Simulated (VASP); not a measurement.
Crystal: Ru.

```
Ru
1.0
     2.70595    0.00000    0.00000
    -1.35297    2.34342    0.00000
     0.00000    0.00000    4.25791
Ru
2
Direct
  0.33333 0.66667 0.25000
  0.66667 0.33333 0.75000
```

Base run:

* Program: VASP 6.6.1
* Functional: r2SCAN
* Potentials or basis: VASP PAW PBE potentials, release 64 (Ru_sv)
* Cutoff: 620 eV
* k mesh: 13 × 13 × 8
* Occupations: fermi-dirac, width 0.3 eV
* Spin: no spin polarisation

Its results: band gap on the k mesh zero (bands 16 and 17 overlap by 3.25 eV); pressure 2.4 GPa.

**Question.** The run is repeated on the same cell with these changes: occupations from fermi-dirac, width 0.3 eV to fermi-dirac, width 0.01 eV. What comes out?

**Answer.** Band gap on the k mesh zero (bands 16 and 17 overlap by 3.25 eV); pressure -0.1 GPa.

Caveats: the PAW data sets were made with another functional, which shifts forces and pressure a little; so wide a smearing shifts energies and pressures (at least some runs).

Of two timed runs behind this (r2SCAN single point; inputs of 2 atoms), the shorter needed 3.4 min of wall time and the longer 3.7 min, on one MPI rank of AMD EPYC 7R13 (Zen 3) or Intel Xeon Platinum 8259CL (Skylake/Cascade Lake). The hosts were shared with other jobs, which can slow a run.
